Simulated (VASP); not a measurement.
# ZrTaN (P4/nmm) in VASP: single point with PBE

Aim: the single point of ZrTaN with PBE.

All numbers are computed with VASP 6.6.1; they aren't measurements. Logs are shortened: lines on timing, memory, paths and dates and some standing lists are left out, and cuts for length are marked.

## Step 1: The cell of the first run

Symmetry: P4/nmm, No. 129, tetragonal system. Conventional cell: a = 3.934 Å, b = 3.934 Å, c = 6.587 Å, α = 90.00°, β = 90.00°, γ = 90.00°. Within 3.0 Å of Zr (site symmetry -4m2) lie 4 Ta at 2.26 Å and 4 N at 2.62 Å and 4 Zr at 2.78 Å. Within 3.0 Å of Ta (site symmetry 4mm) lie 4 Zr at 2.26 Å and 5 N at 2.84 to 2.85 Å. N (site symmetry 4mm) has 4 Zr at 2.62 Å and 5 Ta at 2.84 to 2.85 Å within 3.5 Å.

The cell was generated, and may not be a known phase.

## Step 2: Single point, PBE, collinear spin

Input file INCAR:

```
SYSTEM = ZrTaN
ALGO     = Normal         ! electronic algorithm
EDIFF    = 1E-6           ! SCF threshold, eV
ENCUT    = 600            ! plane-wave cutoff, eV
GGA      = PE             ! functional
GGA_COMPAT= .FALSE.      
ISIF     = 2              ! what is computed and relaxed
ISMEAR   = 0              ! smearing method
ISPIN    = 2              ! spin polarisation
LASPH    = .TRUE.         ! aspherical terms in the spheres
LCHARG   = .FALSE.        ! write CHGCAR
LMAXMIX  = 4              ! l up to which the mixer works
LORBIT   = 11             ! projections on sites
LREAL    = .FALSE.        ! projectors in reciprocal space
LWAVE    = .FALSE.        ! write WAVECAR
MAGMOM   = 0 0 1 1 0 0    ! initial moments
NBANDS   = 41             ! bands
NELM     = 200            ! most SCF steps
PREC     = Accurate       ! precision mode
SIGMA    = 0.1            ! smearing width, eV
```

Input file KPOINTS:

```
k-points
0
G
  4 4 4
  0 0 0
```

Input file POSCAR:

```
ZrTaN
1.0
    3.9344116400      0.0000000000      0.0000000000
    0.0000000000      3.9344116400      0.0000000000
    0.0000000000      0.0000000000      6.5868926700
Zr Ta N
2 2 2
Direct
    0.0000000000      0.0000000000      0.0000000000
    0.5000000000      0.5000000000      0.0000000000
    0.0000000000      0.5000000000      0.1680000000
    0.5000000000      0.0000000000      0.8320000000
    0.0000000000      0.5000000000      0.7369999900
    0.5000000000      0.0000000000      0.2630000100
```

Potentials or basis: VASP PAW PBE potentials, release 64 (Zr_sv, Ta_pv, N).

Started as:

```sh
> cat potpaw_PBE.64/Zr_sv/POTCAR potpaw_PBE.64/Ta_pv/POTCAR potpaw_PBE.64/N/POTCAR > POTCAR
> mpirun -np 1 vasp_std > vasp.out
```

OUTCAR:

```text
SYSTEM = ZrTaN
   EDIFF = 1E-6
   ENCUT = 600
   GGA = PE
   ISIF = 2
   ISMEAR = 0
   ISPIN = 2
   LASPH = .TRUE.
   LORBIT = 11
   LREAL = .FALSE.
   NELM = 200
   PREC = Accurate

 ion  position               nearest neighbor table
   1  0.000  0.000  0.000-   3 2.26   4 2.26   3 2.26   4 2.26   5 2.62   5 2.62   6 2.62   6 2.62
                             2 2.78   2 2.78   2 2.78   2 2.78
   2  0.500  0.500  0.000-   3 2.26   4 2.26   4 2.26   3 2.26   5 2.62   6 2.62   6 2.62   5 2.62
                             1 2.78   1 2.78   1 2.78   1 2.78
   3  0.000  0.500  0.168-   1 2.26   2 2.26   1 2.26   2 2.26   4 3.56   4 3.56   4 3.56   4 3.56

   4  0.500  0.000  0.832-   1 2.26   2 2.26   2 2.26   1 2.26   3 3.56   3 3.56   3 3.56   3 3.56

   5  0.000  0.500  0.737-   1 2.62   2 2.62   1 2.62   2 2.62
   6  0.500  0.000  0.263-   1 2.62   2 2.62   2 2.62   1 2.62

  LATTYP: Found a simple tetragonal cell.
 ALAT       =     3.9344116400
 C/A-ratio  =     1.6741747617

  Lattice vectors:

 A1 = (   3.9344116400,   0.0000000000,   0.0000000000)
 A2 = (   0.0000000000,   3.9344116400,   0.0000000000)
 A3 = (   0.0000000000,   0.0000000000,   6.5868926700)

Analysis of symmetry for initial positions (statically):
=====================================================================
 Subroutine PRICEL returns:
 Original cell was already a primitive cell.

 Routine SETGRP: Setting up the symmetry group for a
 simple tetragonal supercell.

 Subroutine GETGRP returns: Found 16 space group operations
 (whereof  8 operations were pure point group operations)
 out of a pool of 16 trial point group operations.

The static configuration has the point symmetry D_2d.
 The point group associated with its full space group is D_4h.

Analysis of symmetry for dynamics (positions and initial velocities):
=====================================================================
 Subroutine PRICEL returns:
 Original cell was already a primitive cell.

 Routine SETGRP: Setting up the symmetry group for a
 simple tetragonal supercell.

 Subroutine GETGRP returns: Found 16 space group operations
 (whereof  8 operations were pure point group operations)
 out of a pool of 16 trial point group operations.

The dynamic configuration has the point symmetry D_2d.
 The point group associated with its full space group is D_4h.

Analysis of structural, dynamic, and magnetic symmetry:
=====================================================================
 Subroutine PRICEL returns:
 Original cell was already a primitive cell.

 Routine SETGRP: Setting up the symmetry group for a
 simple tetragonal supercell.

 Subroutine GETGRP returns: Found 16 space group operations
 (whereof  8 operations were pure point group operations)
 out of a pool of 16 trial point group operations.

The overall configuration has the point symmetry D_2d.
 The point group associated with its full space group is D_4h.

 Subroutine INISYM returns: Found 16 space group operations
 (whereof  8 operations are pure point group operations),
 and found     1 'primitive' translations

----------------------------------------------------------------------------------------

                                     Primitive cell

  volume of cell :     101.9624

  direct lattice vectors                    reciprocal lattice vectors
     3.934411640  0.000000000  0.000000000     0.254167609  0.000000000  0.000000000
     0.000000000  3.934411640  0.000000000     0.000000000  0.254167609  0.000000000
     0.000000000  0.000000000  6.586892670     0.000000000  0.000000000  0.151816653

  length of vectors
     3.934411640  3.934411640  6.586892670     0.254167609  0.254167609  0.151816653

  position of ions in fractional coordinates (direct lattice)
     0.000000000  0.000000000  0.000000000
     0.500000000  0.500000000  0.000000000
     0.000000000  0.500000000  0.168000000
     0.500000000  0.000000000  0.832000000
     0.000000000  0.500000000  0.736999990
     0.500000000  0.000000000  0.263000010

  ion indices of the primitive-cell ions
   primitive index   ion index
                 1           1
                 2           2
                 3           3
                 4           4
                 5           5
[... 47 lines left out ...]
  0.500000  0.500000  0.500000      1.000000
   k-points           NKPTS =     18   k-points in BZ     NKDIM =     18   number of bands    NBANDS=     41
   number of dos      NEDOS =    301   number of ions     NIONS =      6
   total plane-waves  NPLWV =  55296
   dimension x,y,z NGX =    32 NGY =   32 NGZ =   54
   dimension x,y,z NGXF=    64 NGYF=   64 NGZF=  108
   ions per type =               2   2   2
   NGX,Y,Z   is equivalent  to a cutoff of  13.52, 13.52, 13.63 a.u.
   NGXF,Y,Z  is equivalent  to a cutoff of  27.04, 27.04, 27.26 a.u.
 SYSTEM =  ZrTaN
   PREC   = accura    normal or accurate (medium, high low for compatibility)
   ISTART =      0    job   : 0-new  1-cont  2-samecut
   ICHARG =      2    charge: 1-file 2-atom 10-const
   ISPIN  =      2    spin polarized calculation?
   LNONCOLLINEAR =      F non collinear calculations
   LSORBIT =      F    spin-orbit coupling
   LASPH  =      T    aspherical Exc in radial PAW
   ENCUT  =  600.0 eV  44.10 Ry    6.64 a.u.   7.86  7.86 13.16*2*pi/ulx,y,z
   NELM   =    200;   NELMIN=  2; NELMDL= -5     # of ELM steps
   EDIFF  = 0.1E-05   stopping-criterion for ELM
   LREAL  =      F    real-space projection
   EDIFFG = 0.1E-04   stopping-criterion for IOM
   NSW    =      0    number of steps for IOM
   IBRION =     -1    ionic relax: 0-MD 1-quasi-New 2-CG
   NFREE  =      0    steps in history (QN), initial steepest desc. (CG)
   ISIF   =      2    stress and relaxation
   ISYM   =      2    0-nonsym 1-usesym 2-fastsym
   POTIM  = 0.5000    time-step for ionic-motion
   TEBEG  =    0.0;   TEEND  =   0.0 temperature during run
   PSTRESS=    0.0 pullay stress
   NELECT =      56.0000    total number of electrons
   NUPDOWN=      -1.0000    fix difference up-down
   EMIN   =  10.00;   EMAX   =-10.00  energy-range for DOS
   EFERMI =   0.00;   METHOD = LEGACY
   ISMEAR =     0;   SIGMA  =   0.10  broadening in eV -4-tet -1-fermi 0-gaus
   EFERMI_NEDOS =   21; number of points for ismear=-14 and -15
   IALGO  =     38    algorithm
   IMIX   =      4    mixing-type and parameters
     AMIX     =   0.40;   BMIX     =  1.00
     AMIX_MAG =   1.60;   BMIX_MAG =  1.00
  volume/ion in A,a.u.               =      16.99       114.68
  Fermi-wavevector in a.u.,A,eV,Ry     =   1.340677  2.533512 24.455308  1.797414
  Thomas-Fermi vector in A             =   2.468971
   LORBIT       =     11    0 simple, 1 ext, 2 COOP (PROOUT), +10 PAW based schemes
   GGA     = PE    functional components
   LHFCALC =     F    Hartree Fock is set to
   AEXX    =    0.0000 exact exchange contribution
   IVDW    =     0    specifies the selected vdW correction
   LEPSILON=     F    determine dielectric tensor
   LRPA    =     F    only Hartree local field effects (RPA)
 spin polarized calculation
 Gauss-broadening in eV      SIGMA  =   0.10
  energy-cutoff  :      600.00
  volume of cell :      101.96
 maximum number of plane-waves:      3432
 NGX is ok and might be reduce to    32
   NGX = 15   NGY = 15   NGZ = 27

 number of electron      56.0000008 magnetization       0.0007839

 Free energy of the ion-electron system (eV)
  ---------------------------------------------------
  ext. energy  EPLUGINS =         0.00000000
  ---------------------------------------------------
  free energy    TOTEN  =       -33.73553029 eV

  energy without entropy =      -33.70217595  energy(sigma->0) =      -33.71885312

 E-fermi :   5.8030     XC(G=0): -10.6980

 val. band max:        5.7898632521   @ k =   0.5000   0.5000   0.2500
 cond. band min:       5.8100380812   @ k =   0.5000   0.5000   0.0000
 fundamental gap:      0.0201748291
 Fermi energy:         5.8029992427

 spin component 1

 k-point     1 :       0.0000    0.0000    0.0000
  band No.  band energies     occupation
      1     -42.0681      1.00000
      2     -41.5155      1.00000
      3     -29.3858      1.00000
      4     -29.3858      1.00000
      5     -29.0187      1.00000
      6     -29.0187      1.00000
[... 763 lines left out ...]
     39      11.8588      0.00000
     40      11.8588      0.00000
 Fermi energy:         5.8029992427

 spin component 2

 k-point     1 :       0.0000    0.0000    0.0000
  band No.  band energies     occupation
      1     -42.0680      1.00000
      2     -41.5154      1.00000
      3     -29.3857      1.00000
      4     -29.3857      1.00000
      5     -29.0186      1.00000
      6     -29.0186      1.00000
[... 763 lines left out ...]
     39      11.8589      0.00000
     40      11.8589      0.00000
 [bands above 40 left out]

------------------------ aborting loop because EDIFF is reached ----------------------------------------

  FORCE on cell =-STRESS in cart. coord.  units (eV):
  Direction    XX          YY          ZZ          XY          YZ          ZX
  --------------------------------------------------------------------------------------
  -------------------------------------------------------------------------------------
  Total       46.4382393     46.4382393     15.3245331      0.0000000     -0.0000000      0.0000000
  in kB      729.7030271    729.7030271    240.8006498      0.0000000     -0.0000000      0.0000000
  external PRESSURE =     566.7355680 kB  Pullay stress =       0.0000000 kB

 VOLUME and BASIS-vectors are now :
 -----------------------------------------------------------------------------
  energy-cutoff  :      600.00
  volume of cell :      101.96
      direct lattice vectors                 reciprocal lattice vectors
     3.934411640  0.000000000  0.000000000     0.254167609  0.000000000  0.000000000
     0.000000000  3.934411640  0.000000000     0.000000000  0.254167609  0.000000000
     0.000000000  0.000000000  6.586892670     0.000000000  0.000000000  0.151816653

 POSITION                                       TOTAL-FORCE (eV/Angst)
 -----------------------------------------------------------------------------------
      0.00000      0.00000      0.00000         0.000000     -0.000000      0.000000
      1.96721      1.96721      0.00000         0.000000      0.000000      0.000000
      0.00000      1.96721      1.10660         0.000000     -0.000000     12.170757
      1.96721      0.00000      5.48029         0.000000      0.000000    -12.170757
      0.00000      1.96721      4.85454         0.000000     -0.000000      2.168278
      1.96721      0.00000      1.73235         0.000000     -0.000000     -2.168278
 -----------------------------------------------------------------------------------
    total drift:                                0.000000     -0.000000     -0.000000

  FREE ENERGIE OF THE ION-ELECTRON SYSTEM (eV)
  ---------------------------------------------------
  free  energy   TOTEN  =       -33.7355302942 eV

  energy  without entropy=      -33.7021759469  energy(sigma->0) =      -33.71885312

 total charge

# of ion       s       p       d       tot
------------------------------------------
    1        2.252   5.990   3.084  11.326
    2        2.252   5.990   3.084  11.326
    3        0.355   6.073   3.188   9.616
    4        0.355   6.073   3.188   9.616
    5        1.317   2.089   0.000   3.406
    6        1.317   2.089   0.000   3.406
--------------------------------------------------
tot          7.847  28.304  12.544  48.696

 magnetization (x)

# of ion       s       p       d       tot
------------------------------------------
    1        0.000   0.000   0.000   0.000
    2        0.000   0.000   0.000   0.000
    3        0.000   0.000   0.000   0.000
    4        0.000   0.000   0.000   0.000
    5        0.000   0.000   0.000   0.000
    6        0.000   0.000   0.000   0.000
--------------------------------------------------
tot          0.000   0.000   0.000   0.001
```

Wall time 2.8 min (1 thread of Oxide Virtual Turin-like, shared host); peak memory 0.32 GiB.

What came out:

- Free energy: -33.7355 eV
- Pressure: 56.7 GPa
- Largest force: 12.171 eV/Å
- Band gap on the k mesh: zero (filled and empty bands overlap)
- Net moment: 0.00 μB per cell
- Valence electrons inside the program's atomic spheres: Zr 11.33; Ta 9.62; N 3.41

Forces in eV/Å, atoms in the order of the input:
```
Zr    0.000   0.000   0.000
Zr    0.000   0.000   0.000
Ta    0.000   0.000  12.171
Ta    0.000   0.000 -12.171
N     0.000   0.000   2.168
N     0.000   0.000  -2.168
```

Stress tensor (GPa, compression positive):
```
72.97  0.00  0.00
 0.00 72.97  0.00
 0.00  0.00 24.08
```

Levels at points of the mesh, in eV from the Fermi level:
Spin up:
```tsv
k point	band 25	band 26	band 27	band 28	band 29	band 30	band 31	band 32
(0.00, 0.00, 0.00)	-1.38	-0.48	-0.05	0.39	0.42	0.42	0.49	1.93
(0.50, 0.00, 0.00)	-0.55	-0.55	-0.30	-0.30	0.10	0.10	1.36	1.36
(0.50, 0.50, 0.00)	-0.94	-0.94	-0.25	-0.25	0.01	0.01	0.67	0.67
(0.00, 0.00, 0.50)	-1.33	-0.08	0.29	0.29	0.38	0.77	0.96	1.73
(0.50, 0.00, 0.50)	-0.51	-0.51	-0.31	-0.31	0.95	0.95	1.25	1.25
(0.50, 0.50, 0.50)	-0.94	-0.94	-0.55	-0.55	-0.03	-0.03	0.88	0.88
```
Spin down:
```
           k point  band 25  band 26  band 27  band 28  band 29  band 30  band 31  band 32
(0.00, 0.00, 0.00)    -1.38    -0.48    -0.05     0.39     0.42     0.42     0.49     1.93
(0.50, 0.00, 0.00)    -0.55    -0.55    -0.30    -0.30     0.10     0.10     1.36     1.36
(0.50, 0.50, 0.00)    -0.94    -0.94    -0.25    -0.25     0.01     0.01     0.67     0.67
(0.00, 0.00, 0.50)    -1.33    -0.08     0.29     0.29     0.38     0.77     0.96     1.73
(0.50, 0.00, 0.50)    -0.51    -0.51    -0.31    -0.31     0.95     0.95     1.25     1.25
(0.50, 0.50, 0.50)    -0.94    -0.94    -0.55    -0.55    -0.03    -0.03     0.88     0.88
```

Caveat: the k points lie up to 0.40 Å⁻¹ apart; spin-orbit coupling is left out, which moves the levels of the heavy elements; forces of over 1 eV/Å act on the atoms, so gaps and moduli don't describe the material at rest.

The gap in the log of VASP goes by the Fermi energy; the results here count the filled bands.